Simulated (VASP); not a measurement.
## GaN: single point with r2SCAN

Crystal: GaN.

```
Ga N
1.0
    -3.18000    0.00000    0.00000
    -1.59000   -2.75396    0.00000
     0.00000    0.00000   12.33200
Ga N
4 4
Cartesian
  -1.5900 -0.9180 6.7804
  -1.5900 -0.9180 1.6144
  -3.1800 -1.8360 9.3634
  -3.1800 -1.8360 4.1974
  -1.5900 -0.9180 8.7176
  -1.5900 -0.9180 3.5516
  -3.1800 -1.8360 0.9686
  -3.1800 -1.8360 6.1346
```

```
Program             : VASP 6.6.1
Task                : single point
Functional          : r2SCAN
Potentials or basis : VASP PAW PBE potentials, release 64 (Ga_d, N)
Cutoff              : 520 eV
k mesh              : 10 × 10 × 3
Occupations         : gaussian, width 0.05 eV
Spin                : no spin polarisation
```

```json
{
  "Pressure": "-0.1 GPa",
  "Largest force": "2.361 eV/Å",
  "Band gap on the k mesh": "zero (band 36 reaches 4.86 eV, above the bottom of band 37 at 4.47 eV)"
}
```

Forces on the atoms (eV/Å):
```
Ga   0.000  0.000 -1.365
Ga   0.000  0.000 -2.361
Ga   0.000  0.000  0.313
Ga   0.000  0.000 -1.338
N    0.000  0.000  1.296
N    0.000  0.000  1.442
N    0.000  0.000  0.815
N    0.000  0.000  1.198
```

Levels at points of the mesh, in eV from the Fermi level:
```csv
k point,band 34,band 35,band 36,band 37,band 38,band 39
"(0.00, 0.00, 0.00)",-0.97,-0.74,0.31,0.31,2.42,2.99
"(0.50, 0.00, 0.00)",-2.72,-1.06,-0.57,0.48,2.65,3.81
```

Run time: 4.8 min on 1 thread of Intel(R) Xeon(R) 6975P-C (Granite Rapids) (shared host), peak memory 0.32 GiB.

Caveat: the PAW data sets were made with another functional, which shifts forces and pressure a little.
